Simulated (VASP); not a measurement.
Here is a VASP 6.6.1 calculation.

File INCAR:

```
PREC = Accurate
ENCUT = 520
EDIFF = 1E-6
ISMEAR = 0
SIGMA = 0.05
LREAL = Auto
LASPH = T
NELM = 150
ALGO = Normal
ISIF = 2
LWAVE = F
LCHARG = T
ISPIN = 2
MAGMOM = 0 0 0 0 0 0 0 0 0 0 0 0 0 0 0 0 0 0 0 0 0 0 0 0 0 0.19 0 0.15 0.08 0 0 0.02 0 0 0 0.01 0 0.08 0.16 0 0.19 0 0.01 0 0 0 0.02 0 0.94
LORBIT = 11
GGA = PE
LELF = T
LVHAR = T
NBANDS = 133
LUSENCCL = F
```

KPOINTS

```
regular mesh
0
Gamma
  2 2 2
```

Contents of POSCAR:

```
Mg24O25
1.0
    5.2295670000     -3.0192920000     -4.1780410000
   -5.2295670000      3.0192920000     -4.1780410000
    5.2295670000      9.0578750000      4.1780400000
Mg O
24 25
Direct
    0.7910606876      0.6263068655      0.1684528080
    0.2887660752      0.1327110698      0.1736916761
    0.6278163026      0.9528806763      0.3311016751
    0.1225274723      0.4524580743      0.3293007423
    0.4617504046      0.2911424530      0.5026504917
    0.9631470761      0.7897254141      0.5058188020
    0.2924905144      0.6261760329      0.6687396467
    0.7878032361      0.1169968190      0.6627023900
    0.1239838164      0.9592380247      0.8367482455
    0.6230730140      0.4581284596      0.8350409647
    0.9475359863      0.2901424424     -0.0088434494
    0.4518045007      0.7892443771     -0.0022000738
    0.8663400343      0.0401459609      0.1613187936
    0.3678246577      0.5386805977      0.1646242652
    0.7069363507      0.3771365840      0.3376502911
    0.2015924819      0.8767602175      0.3360708654
    0.5406207871      0.6969475047      0.4932510719
    0.0384070951      0.2035417837      0.4987618478
    0.3776202345      0.0406729609      0.6693841025
    0.8818558211      0.5398058159      0.6761091108
    0.2062650068      0.3718975530      0.8321112600
    0.7054117178      0.8707304320      0.8303541448
    0.0415300016      0.7128423911      0.0044594146
    0.5368013793      0.2037257657     -0.0018087773
    0.0388524876      0.8796582378      0.1704050039
    0.5432646544      0.3730470502      0.1622518649
    0.8741202278      0.2058284471      0.3314382171
    0.3662924598      0.7167538589      0.3301044720
    0.7264536797      0.5435887122      0.5145331335
    0.2096640723      0.0424599359      0.5037420860
    0.5401749308      0.8687205505      0.6624755648
    0.0413438720      0.3698132933      0.6656340745
    0.3731858845      0.2075882607      0.8343784549
    0.8751089758      0.7089430434      0.8375025283
    0.2027106350      0.5410986314     -0.0035711949
    0.6987612851      0.0365661871     -0.0061239135
    0.6197053134      0.7872858442      0.1633324817
    0.1032318745      0.2862651228      0.1526153105
    0.4629114417      0.1129305062      0.3370027440
    0.9551675812      0.6237551162      0.3356824892
    0.2861092265      0.4566861448      0.5046836174
    0.7905347317      0.9500644777      0.4967936048
    0.1305744546      0.7934040029      0.6732445198
    0.6266230929      0.2888417096      0.6707645313
    0.9543089077      0.1211643560      0.8297503956
    0.4561454781      0.6225186343      0.8327156744
    0.7881184739      0.4601189426      0.0015029750
    0.2892754581      0.9611196402      0.0045735108
    0.4145987346      0.4144147338      0.3335228984
```

Potentials or basis: VASP PAW PBE potentials, release 64 (Mg, O).

Launch:

```sh
$ cat potpaw_PBE.64/Mg/POTCAR potpaw_PBE.64/O/POTCAR > POTCAR
$ mpirun -np 1 vasp_std > vasp.out
```

Problem. Predict the site moments.

Solution. Mg -0.00, +0.00, +0.01 (each value once); O +0.00, +0.18, -0.00, +0.14, +0.08, +0.02, +0.01, +0.15, +0.85 (each value once) μB.

Problem. What does it give for the net moment?

Solution. 2.00 μB per cell.

Problem. Estimate the pressure.

Solution. 5.7 GPa.

Problem. What does it give for the largest force?

Solution. 0.037 eV/Å.

Forces on the atoms (eV/Å):
```
Mg  -0.006  0.001 -0.012
Mg   0.002  0.008  0.021
Mg  -0.004  0.013  0.004
Mg   0.000 -0.017 -0.002
Mg   0.001 -0.021 -0.010
Mg  -0.005 -0.002  0.015
Mg   0.003  0.029 -0.005
Mg  -0.003 -0.003  0.000
Mg   0.001  0.003 -0.002
Mg  -0.007  0.004  0.001
Mg   0.009  0.002 -0.006
Mg  -0.002  0.004  0.002
Mg   0.008 -0.003 -0.004
Mg  -0.015  0.009  0.008
Mg   0.000  0.036  0.006
Mg  -0.008 -0.011 -0.009
Mg   0.007  0.000 -0.014
Mg   0.000 -0.010  0.012
Mg  -0.002 -0.009  0.001
Mg  -0.009 -0.011 -0.001
Mg   0.007  0.004 -0.004
Mg  -0.003  0.006  0.003
Mg   0.005  0.000 -0.005
Mg   0.007 -0.020  0.005
O   -0.003 -0.009  0.006
O   -0.001  0.036  0.009
O    0.004  0.003 -0.010
O    0.004  0.001 -0.016
O   -0.001  0.003  0.008
O   -0.004  0.004  0.003
O   -0.008 -0.004  0.009
O   -0.004 -0.001 -0.009
O    0.004  0.001 -0.001
O   -0.002 -0.009  0.001
O    0.008 -0.007  0.000
O    0.000  0.006 -0.005
O    0.011  0.005 -0.004
O   -0.008 -0.008  0.007
O    0.019 -0.012  0.007
O   -0.002 -0.005 -0.001
O    0.006 -0.022 -0.007
O   -0.008  0.001 -0.009
O    0.008 -0.004  0.007
O    0.004  0.003  0.001
O   -0.002  0.000 -0.002
O    0.003 -0.007  0.000
O   -0.005  0.002  0.013
O   -0.002  0.007 -0.005
O   -0.006  0.006 -0.005
```

Caveat: the k points lie up to 0.48 Å⁻¹ apart.

The PBE single point behind this (49 atoms in its input) took 9.1 min of wall time on one NVIDIA H100 GPU, with one MPI rank of AMD EPYC 7R13 (Zen 3). The host and GPU were shared with other jobs, which can slow a run.
